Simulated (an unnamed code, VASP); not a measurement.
Two plane-wave programs on CdF3

INCAR

```
PREC = Accurate
ENCUT = 600
EDIFF = 1E-7
ISMEAR = 0
SIGMA = 0.1
LREAL = False
LASPH = True
NELM = 150
ALGO = Normal
ISIF = 3
LWAVE = False
LCHARG = False
ISPIN = 2
MAGMOM = 0 1 1 1
LORBIT = 11
GGA = PE
IBRION = 2
NSW = 90
EDIFFG = -0.04
```

The input KPOINTS:

```
regular mesh
0
Gamma
  6 6 6
```

Contents of POSCAR:

```
CdF3
1.0
   -2.5264718100      2.5264718100      2.5264718100
    2.5264718100     -2.5264718100      2.5264718100
    2.5264718100      2.5264718100     -2.5264718100
Cd F
1 3
Direct
    0.0000000000      0.0000000000      0.0000000000
    0.0000000000      0.5000000000      0.5000000000
    0.5000000000      0.0000000000      0.5000000000
    0.5000000000      0.5000000000      0.0000000000
```

Input for the unnamed code:

```yaml
crystal:
  lattice:
    - [-2.52647181, 2.52647181, 2.52647181]
    - [2.52647181, -2.52647181, 2.52647181]
    - [2.52647181, 2.52647181, -2.52647181]
  atoms:
    - { symbol: Cd, position: [0.0, 0.0, 0.0] }
    - { symbol: F, position: [0.0, 0.5, 0.5], spin: 1.0 }
    - { symbol: F, position: [0.5, 0.0, 0.5], spin: 1.0 }
    - { symbol: F, position: [0.5, 0.5, 0.0], spin: 1.0 }
basis:
  ecutwfc: 420
kpoints:
  mp_grid: { grid: [6, 6, 6] }
hamiltonian:
  xc: pbe
scf:
  occupations: { method: gaussian, width: 0.1 }
  lower_state_search: "off"
output:
  forces: true
  stress: true
  eigenvalues: true
  populations: true
magnetization:
  spin_polarized: true
relax:
  adjacent_minimum: "off"
  f_tol: 0.04
  max_steps: 70
  cell: { stress_tol: 0.4 }
```

Alike in both runs: task relaxation of cell and atoms; functional PBE; k mesh 6 × 6 × 6; occupations gaussian, width 0.1 eV; collinear spin.

|  | VASP | unnamed code |
| --- | --- | --- |
| version | VASP 6.6.1 | unnamed code |
| potentials or method | VASP PAW PBE potentials, release 64 (Cd, F), cutoff 600 eV | scalar-relativistic, plane waves, PAW |
| valence electrons in the cell | 33 | 41 |

|  | VASP | unnamed code | unnamed code less VASP |
| --- | --- | --- | --- |
| gap on the k mesh at the Fermi level, each at its own relaxed structure (eV) | none | none | - |
| net moment per atom (μB) | 0.25 | 0.25 | 0.000 |
| size of the moment on the site where the two differ most (μB) | 0.32 | 0.34 | +0.024 |
| relaxed volume (Å³/atom) | 12.99 | 12.93 | -0.063 |
| relaxed cell length with the largest relative difference (Å) | 4.072 | 4.065 | -0.0066 |

Site moments also hang on the region over which each program counts them. A gap of «none» marks a metal or a gap that the smearing closes. VASP's potentials hold 33 valence electrons a cell and the unnamed code's 41, so a difference there can come from the potentials and not from the codes.

Noted on VASP's run: the volume moved by over 15 %.

Cost of the runs:

- unnamed code: 22 s of wall time on 1 thread of an Arm Neoverse V1, started by `dft run input.yaml --threads 1 --pin off --max-ram 2048MiB --backend cpu --events-out ev --progress --plain --runs-dir out`.

Each run was timed once on a host shared with other jobs, which can slow it. The unnamed code's time covers its whole relaxation, of 7 steps. The unnamed code was a development build.
